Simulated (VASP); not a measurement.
RaTe: single point with PBEsol

RaTe:

```
Ra Te
1.0
     4.94238    0.00000    0.00000
    -2.47119    4.28023    0.00000
     0.00000    0.00000    8.68580
Ra Te
2 2
Direct
  0.00000 0.00000 0.00000
  0.00000 0.00000 0.50000
  0.33333 0.66667 0.25000
  0.66667 0.33333 0.75000
```

- Program: VASP 6.6.1
- Task: single point
- Functional: PBEsol
- Potentials or basis: VASP PAW PBE potentials, release 64 (Ra_sv, Te)
- Cutoff: 520 eV
- k mesh: 6 × 6 × 4
- Occupations: gaussian, width 0.05 eV
- Spin: no spin polarisation
- Dipole correction: no
- k mesh for the DOS: 9 × 9 × 6
- Occupations for the DOS: tetrahedron
- Further INCAR settings: ALGO = Normal; EDIFF = 1e-06; NBANDS = 24

```
Valence electrons inside the program's atomic spheres : Ra 7.44; Te 3.46
```

Levels at points of the mesh, in eV from the valence-band top:
```csv
k point,band 12,band 13,band 14,band 15,band 16,band 17,band 18,band 19,band 20,band 21
"(0.00, 0.00, 0.00)",-0.87,-0.87,-0.20,0.00,0.00,1.90,2.33,3.43,3.43,3.56
"(0.00, 0.00, 0.50)",-1.50,-0.50,-0.50,-0.50,-0.50,3.19,3.19,3.97,3.97,3.97
```

Run time: 2.4 min on 1 thread of AMD EPYC 9R45 96-Core Processor (Zen 5), on a shared host, peak memory 0.42 GiB.

Caveat: spin-orbit coupling is left out, which moves the levels of the heavy elements.
